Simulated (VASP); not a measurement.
Runs of VASP 6.6.1 on Fe. It takes space group Im-3m (No. 229, cubic). Conventional cell: a = 2.871 Å, b = 2.871 Å, c = 2.871 Å, α = 90.00°, β = 90.00°, γ = 90.00°. Within 3.3 Å of Fe (site symmetry m-3m) lie 14 Fe at 2.49 to 2.87 Å. 

```csv
fixed moment (μB),pressure (GPa),moment (μB)
-,(b),2.70
0.61,-22.7,0.61
1.82,-18.1,1.82
3.63,(a),3.63
4.85,109.1,4.85
```

Alike in all rows: task single point; level r2SCAN; potentials or basis VASP PAW PBE potentials, release 64 (Fe); spin collinear, ferromagnetic start; cell as given; k mesh 12 × 12 × 12; cutoff (eV) 660; smearing fermi-dirac 0.05 eV.

Task: Estimate the missing entries.

Result: (a) 32.1; (b) 0.1.

Caveats: the PAW data sets were made with another functional, which shifts forces and pressure a little; the total moment is fixed, so each spin has its own Fermi level and the state may be an excited one (at least some runs); the cell stands under tension (at least some runs); the cell stands under pressure (at least some runs).

Cost: 5 timed runs behind this (r2SCAN single point) took 61 s to 2.1 min of wall time each (median 88 s), on one MPI rank of Intel Xeon 8481C. Launch command: `mpirun -np 1 vasp_std > vasp.out`. The hosts were shared with other jobs.
